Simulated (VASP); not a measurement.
# SrLi36Nb35O107 (a cell with a defect) in VASP: single point with PBE

Aim: the single point of SrLi36Nb35O107 (a cell with a defect) with PBE.

Program: VASP 6.6.1. These are calculated values, not measurements. Logs are shortened: lines on timing, memory, paths and dates and some standing lists are left out, and cuts for length are marked.

## Step 1: The cell of the first run

The cell holds a defect, 179 atoms: a = 15.570 Å, b = 15.570 Å, c = 11.101 Å, α = 62.13°, β = 62.13°, γ = 60.00°.

## Step 2: Single point, PBE, collinear spin

Input file INCAR:

```
  PREC = Accurate
  ENCUT = 520
  EDIFF = 1E-6
  ISMEAR = 0
  SIGMA = 0.01
  LREAL = Auto
  LASPH = True
  NELM = 150
  ALGO = Normal
  ISIF = 2
  LWAVE = False
  LCHARG = False
  ISPIN = 2
  MAGMOM = 0 0 0 0 0 0 0 0 0 0 0 0 0 0 0 0 0 0 0 0 0 0 0 0 0 0 0 0 0 0 0 0 0 0 0 0 0 0 0 0 0 0 0 0 0 0 0 0 0 0 0 0 -0.01 -0.01 0 0 0 0 0 0 0 0 0 0 0 0 0 0 0 0 0 0 0 0 0 0 0 0 0 0 0 0 0 0 0 0 0 0 0 0 0 0 0 0 0 0 0 0 0.01 0 0 0 0 0 0.01 0 0.03 0 0 0 0 0 0 0 0 0.01 0 0 0.5 0 0.39 0 0 0.02 0 0 0 0 0 0 0 0 0 0 0 0 0 0 0 0 0 0 0 0 0 0 0 0 0 0 0 0 0 0 0 0 0 0 0 0 0 0 0 0 0 0 0 0 0 0 0 0 0 0 0 0 0 0 0.01
  LORBIT = 11
  NUPDOWN = 1.0
  LMAXMIX = 4
  GGA = PE
  NBANDS = 706
  NCORE = 2
```

Input file KPOINTS:

```
Automatic mesh
0
Gamma
  1 1 1
```

Input file POSCAR:

```
SrLi36Nb35O107
1.0
   -7.7848504100     13.4837564300      0.0000000000
  -15.5697008100      0.0000000000      0.0000000000
   -5.1899002700      2.9963903200      9.3444465000
Li Nb O Sr
36 35 107 1
Direct
    0.0934657002      0.0933464634      0.0810306596
    0.2613488632      0.2610795809      0.3273869669
    0.0944572233      0.0954573505      0.5791414797
    0.2590888431      0.2603762035      0.8334687054
    0.0915539434      0.4287108620      0.0767249956
    0.2578555595      0.5908871751      0.3237113574
[... 171 lines left out ...]
    0.8736671100      0.9499593441      0.6498141384
    0.3252376016      0.6766518213      0.4758778536
```

Potentials or basis: VASP PAW PBE potentials, release 64 (Li_sv, Nb_sv, O, Sr_sv).

Run with:

```
$ cat potpaw_PBE.64/Li_sv/POTCAR potpaw_PBE.64/Nb_sv/POTCAR potpaw_PBE.64/O/POTCAR potpaw_PBE.64/Sr_sv/POTCAR > POTCAR
$ mpirun -np 8 vasp_gam > vasp.out
```

OUTCAR:

```text
PREC = Accurate
   ENCUT = 520
   EDIFF = 1E-6
   ISMEAR = 0
   LREAL = Auto
   LASPH = True
   NELM = 150
   ISIF = 2
   ISPIN = 2
   LORBIT = 11
   NUPDOWN = 1.0
   GGA = PE

 ion  position               nearest neighbor table
   1  0.093  0.093  0.081-  75 2.08 147 2.09 100 2.11  79 2.24  78 2.28  80 2.28
   2  0.261  0.261  0.327-  73 2.06 107 2.10  86 2.11 110 2.24  88 2.26  77 2.27
   3  0.094  0.095  0.579-  81 2.05 106 2.06 153 2.10  72 2.26  73 2.27  74 2.28
   4  0.259  0.260  0.833-  92 2.07 113 2.07  79 2.10  94 2.24
   5  0.092  0.429  0.077- 159 2.08  77 2.08  87 2.09  90 2.19  92 2.23  91 2.28
   6  0.258  0.591  0.324- 119 2.02  85 2.05  97 2.10  89 2.13  99 2.19 179 3.30
   7  0.089  0.428  0.580-  93 2.05 165 2.05  83 2.11  85 2.27  86 2.27  84 2.27
   8  0.261  0.598  0.813-  91 2.12 125 2.12 103 2.13  95 2.16 105 2.23 128 2.26 179 3.15
   9  0.094  0.758  0.073-  98 2.03 171 2.06  89 2.12 103 2.16 102 2.20
  10  0.269  0.953  0.308-  76 1.93 131 1.97  74 2.02 134 2.16 179 3.60
  11  0.074  0.758  0.615- 177 1.91 104 2.00  95 2.00  96 2.28 179 3.24
  12  0.260  0.928  0.829- 137 2.07 102 2.08  80 2.08 106 2.24  82 2.26 140 2.28
  13  0.428  0.093  0.081-  76 2.08 136 2.08 110 2.09
  14  0.600  0.259  0.320- 108 2.08 143 2.08 123 2.17 121 2.18 146 2.22 112 2.25
  15  0.427  0.095  0.578- 116 2.07  82 2.07 142 2.08 109 2.24 107 2.25 108 2.27
  16  0.594  0.262  0.827- 149 2.07 114 2.08 127 2.08 129 2.25
  17  0.431  0.423  0.074- 122 2.03 112 2.04  88 2.09 127 2.18 126 2.25
[... 146 lines left out ...]
 164  0.741  0.537  0.655-  67 1.87  31 2.09  68 2.19  20 2.25
 165  0.952  0.406  0.656-  67 1.90   7 2.05  41 2.14  28 2.23
 166  0.871  0.619  0.653-  67 1.88  35 2.07  45 2.16  32 2.27
 167  0.704  0.908  0.404-  60 1.88  22 2.12  69 2.16  35 2.28
 168  0.910  0.787  0.405-  45 1.88  34 2.03  69 2.21
 169  0.788  0.704  0.407-  68 1.91  30 2.06  69 2.13  35 2.21
 170  0.745  0.869  0.151-  69 1.86  33 2.07  62 2.18
 171  0.954  0.739  0.156-  69 1.88   9 2.06  47 2.16  30 2.25
 172  0.870  0.953  0.157-  69 1.91  25 2.10  34 2.13  39 2.14
 173  0.705  0.908  0.901-  62 1.89  24 2.10  71 2.11  33 2.27
 174  0.907  0.785  0.904-  47 1.88  36 2.08  71 2.18  33 2.24
 175  0.787  0.702  0.901-  70 1.87  32 2.05  71 2.16
 176  0.739  0.870  0.655-  71 1.88  35 2.08  60 2.16  24 2.27
 177  0.950  0.738  0.659-  71 1.90  11 1.91  45 2.14  32 2.21
 178  0.874  0.950  0.650-  71 1.87  27 2.10  37 2.17
 179  0.325  0.677  0.476- 133 2.31 119 2.36  95 2.40 105 2.45 128 2.49   8 3.15  99 3.18  23 3.21
                            19 3.22  11 3.24   6 3.30  97 3.33  18 3.51 134 3.54  10 3.60  46 3.68

  LATTYP: Found a base centered monoclinic cell.
 ALAT       =    23.9527366925
 B/A-ratio  =     0.6500176162
 C/A-ratio  =     0.4634541598
 COS(beta)  =    -0.3191201952

  Lattice vectors:

 A1 = (  -2.5949501400,  10.4873661100,  -9.3444465000)
 A2 = ( -10.3798005400,  -2.9963903200,  -9.3444465000)
 A3 = (  -5.1899002700,   2.9963903200,   9.3444465000)

Analysis of symmetry for initial positions (statically):
=====================================================================
 Subroutine PRICEL returns:
 Original cell was already a primitive cell.

 Routine SETGRP: Setting up the symmetry group for a
 base centered monoclinic supercell.

 Subroutine GETGRP returns: Found  1 space group operations
 (whereof  1 operations were pure point group operations)
 out of a pool of  4 trial point group operations.

The static configuration has the point symmetry C_1 .

Analysis of symmetry for dynamics (positions and initial velocities):
=====================================================================
 Subroutine PRICEL returns:
 Original cell was already a primitive cell.

 Routine SETGRP: Setting up the symmetry group for a
 base centered monoclinic supercell.

 Subroutine GETGRP returns: Found  1 space group operations
 (whereof  1 operations were pure point group operations)
 out of a pool of  4 trial point group operations.

The dynamic configuration has the point symmetry C_1 .

Analysis of structural, dynamic, and magnetic symmetry:
=====================================================================
 Subroutine PRICEL returns:
 Original cell was already a primitive cell.

 Routine SETGRP: Setting up the symmetry group for a
 base centered monoclinic supercell.

 Subroutine GETGRP returns: Found  1 space group operations
 (whereof  1 operations were pure point group operations)
 out of a pool of  4 trial point group operations.
[... 175 lines left out ...]
   total plane-waves  NPLWV = ******
   dimension x,y,z NGX =   120 NGY =  120 NGZ =   84
   dimension x,y,z NGXF=   240 NGYF=  240 NGZF=  168
   ions per type =              36  35 107   1
   NGX,Y,Z   is equivalent  to a cutoff of  12.81, 12.81, 12.58 a.u.
   NGXF,Y,Z  is equivalent  to a cutoff of  25.63, 25.63, 25.16 a.u.
 SYSTEM =  unknown system
   PREC   = accura    normal or accurate (medium, high low for compatibility)
   ISTART =      0    job   : 0-new  1-cont  2-samecut
   ICHARG =      2    charge: 1-file 2-atom 10-const
   ISPIN  =      2    spin polarized calculation?
   LNONCOLLINEAR =      F non collinear calculations
   LSORBIT =      F    spin-orbit coupling
   LASPH  =      T    aspherical Exc in radial PAW
   ENCUT  =  520.0 eV  38.22 Ry    6.18 a.u.  28.95 28.95 20.64*2*pi/ulx,y,z
   NELM   =    150;   NELMIN=  2; NELMDL= -5     # of ELM steps
   EDIFF  = 0.1E-05   stopping-criterion for ELM
   LREAL  =      T    real-space projection
   EDIFFG = 0.1E-04   stopping-criterion for IOM
   NSW    =      0    number of steps for IOM
[... 5 lines left out ...]
   TEBEG  =    0.0;   TEEND  =   0.0 temperature during run
   PSTRESS=    0.0 pullay stress
   NELECT =    1215.0000    total number of electrons
   NUPDOWN=       1.0000    fix difference up-down
   EMIN   =  10.00;   EMAX   =-10.00  energy-range for DOS
   EFERMI =   0.00;   METHOD = LEGACY
   ISMEAR =     0;   SIGMA  =   0.01  broadening in eV -4-tet -1-fermi 0-gaus
   EFERMI_NEDOS =   21; number of points for ismear=-14 and -15
   IALGO  =     38    algorithm
   IMIX   =      4    mixing-type and parameters
     AMIX     =   0.40;   BMIX     =  1.00
     AMIX_MAG =   1.60;   BMIX_MAG =  1.00
  volume/ion in A,a.u.               =      10.96        73.96
  Fermi-wavevector in a.u.,A,eV,Ry     =   1.395464  2.637045 26.494899  1.947320
  Thomas-Fermi vector in A             =   2.518913
   LORBIT       =     11    0 simple, 1 ext, 2 COOP (PROOUT), +10 PAW based schemes
   GGA     = PE    functional components
   LHFCALC =     F    Hartree Fock is set to
   AEXX    =    0.0000 exact exchange contribution
   IVDW    =     0    specifies the selected vdW correction
   LEPSILON=     F    determine dielectric tensor
   LRPA    =     F    only Hartree local field effects (RPA)
 spin polarized calculation
 Gauss-broadening in eV      SIGMA  =   0.01
  energy-cutoff  :      520.00
  volume of cell :     1961.75
 maximum number of plane-waves:     26424
 NGX is ok and might be reduce to   108
   NGX = 57   NGY = 57   NGZ = 41

 number of electron    1214.9999988 magnetization       0.9999959

 Free energy of the ion-electron system (eV)
  ---------------------------------------------------
  ext. energy  EPLUGINS =         0.00000000
  ---------------------------------------------------
  free energy    TOTEN  =     -1420.39570661 eV

  energy without entropy =    -1420.39570661  energy(sigma->0) =    -1420.39570661

 E-fermi :   3.5461     XC(G=0): -10.6304

 val. band max:        3.3797441073   @ k =   0.0000   0.0000   0.0000
 cond. band min:       4.2063190774   @ k =   0.0000   0.0000   0.0000
 fundamental gap:      0.8265749701
 Fermi energy:         3.5460585234

 spin component 1

 k-point     1 :       0.0000    0.0000    0.0000
  band No.  band energies     occupation
      1     -51.0899      1.00000
      2     -51.0817      1.00000
      3     -51.0340      1.00000
      4     -51.0232      1.00000
      5     -51.0230      1.00000
      6     -51.0198      1.00000
[... 611 lines left out ...]
    618       6.9613      0.00000
    619       6.9816      0.00000
 Fermi energy:         3.5460585234

 spin component 2

 k-point     1 :       0.0000    0.0000    0.0000
  band No.  band energies     occupation
      1     -51.0972      1.00000
      2     -51.0816      1.00000
      3     -51.0341      1.00000
      4     -51.0233      1.00000
      5     -51.0230      1.00000
      6     -51.0198      1.00000
[... 611 lines left out ...]
    618       6.9621      0.00000
    619       6.9846      0.00000
 [bands above 619 left out]

------------------------ aborting loop because EDIFF is reached ----------------------------------------

  FORCE on cell =-STRESS in cart. coord.  units (eV):
  Direction    XX          YY          ZZ          XY          YZ          ZX
  --------------------------------------------------------------------------------------
  -------------------------------------------------------------------------------------
  Total        1.7718699      7.6588292      6.8758600     -1.4701800      3.5562610     -3.1015123
  in kB        1.4470970      6.2550130      5.6155573     -1.2007051      2.9044203     -2.5330242
  external PRESSURE =       4.4392224 kB  Pullay stress =       0.0000000 kB

 VOLUME and BASIS-vectors are now :
 -----------------------------------------------------------------------------
  energy-cutoff  :      520.00
  volume of cell :     1961.75
      direct lattice vectors                 reciprocal lattice vectors
    -7.784850410 13.483756430  0.000000000     0.000000000  0.074163309 -0.023781208
   -15.569700810  0.000000000  0.000000000    -0.064227310 -0.037081655 -0.023781208
    -5.189900270  2.996390320  9.344446500     0.000000000  0.000000000  0.107015434

 POSITION                                       TOTAL-FORCE (eV/Angst)
 -----------------------------------------------------------------------------------
     -2.60153      1.50307      0.75719         0.001774     -0.002337     -0.003839
     -7.79860      4.50494      3.05925        -0.003388      0.000856     -0.003211
     -5.22726      3.00897      5.41176         0.000802     -0.002979     -0.005901
    -10.39657      5.99089      7.78830         0.000693     -0.000501     -0.004000
     -7.78583      1.46439      0.71695         0.000215      0.000717     -0.004497
    -12.88733      4.44683      3.02490         0.000464     -0.003405     -0.000819
[... 171 lines left out ...]
    -24.96442     13.72741      6.07215         0.002369      0.011085     -0.013781
    -15.53695      5.81134      4.44682        -0.017744     -0.062942     -0.038728
 -----------------------------------------------------------------------------------
    total drift:                                0.041436     -0.029669      0.045293

  FREE ENERGIE OF THE ION-ELECTRON SYSTEM (eV)
  ---------------------------------------------------
  free  energy   TOTEN  =     -1420.3957066139 eV

  energy  without entropy=    -1420.3957066139  energy(sigma->0) =    -1420.39570661

 total charge

# of ion       s       p       d       tot
------------------------------------------
    1        2.012   0.043   0.000   2.056
    2        2.012   0.044   0.000   2.057
    3        2.013   0.045   0.000   2.058
    4        2.012   0.044   0.000   2.056
    5        2.013   0.045   0.000   2.058
    6        2.016   0.050   0.000   2.066
[... 171 lines left out ...]
  178        1.571   3.491   0.000   5.062
  179        2.010   5.802   0.269   8.081
--------------------------------------------------
tot        319.983 595.818  73.888 989.689

 magnetization (x)

# of ion       s       p       d       tot
------------------------------------------
    1       -0.000   0.000   0.000   0.000
    2        0.000   0.000   0.000   0.000
    3       -0.000  -0.000   0.000  -0.000
    4        0.000   0.000   0.000   0.000
    5       -0.000   0.000   0.000   0.000
    6       -0.000  -0.000   0.000  -0.001
[... 171 lines left out ...]
  178        0.000   0.000   0.000   0.000
  179        0.001   0.007   0.006   0.015
--------------------------------------------------
tot          0.017   0.838  -0.024   0.831
```

Wall time 43 min (8 MPI ranks of Intel Xeon Platinum 8375C at 2.90GHz (Ice Lake), shared host); peak memory 0.69 GiB.

What came out:

* Free energy: -1420.3957 eV
* Largest force: 0.076 eV/Å
* Net moment: 1.00 μB per cell
* Site moments: Li +0.00, -0.00 (each value once); Nb +0.00, -0.00, -0.01, -0.02 (each value once); O +0.00, -0.00, +0.01, +0.03, +0.43, +0.34 (each value once); Sr +0.01 μB
* Valence electrons inside the program's atomic spheres: Li 2.06, 2.07, 2.05, 2.08 (each value once); Nb 10.41, 10.45, 10.47, 10.43, 10.44, 10.48, 10.42, 10.59, 10.46 (each value once); O 5.07, 5.06, 5.08, 5.05, 5.03, 4.97 (each value once); Sr 8.08

Caveat: the k points lie up to 0.67 Å⁻¹ apart; the cutoff is under 1.25 times the usual one of these potentials, so pressure, stress and relaxed cells hold a basis-set (Pulay) error; the total moment is fixed, so each spin has its own Fermi level and the state may be an excited one.
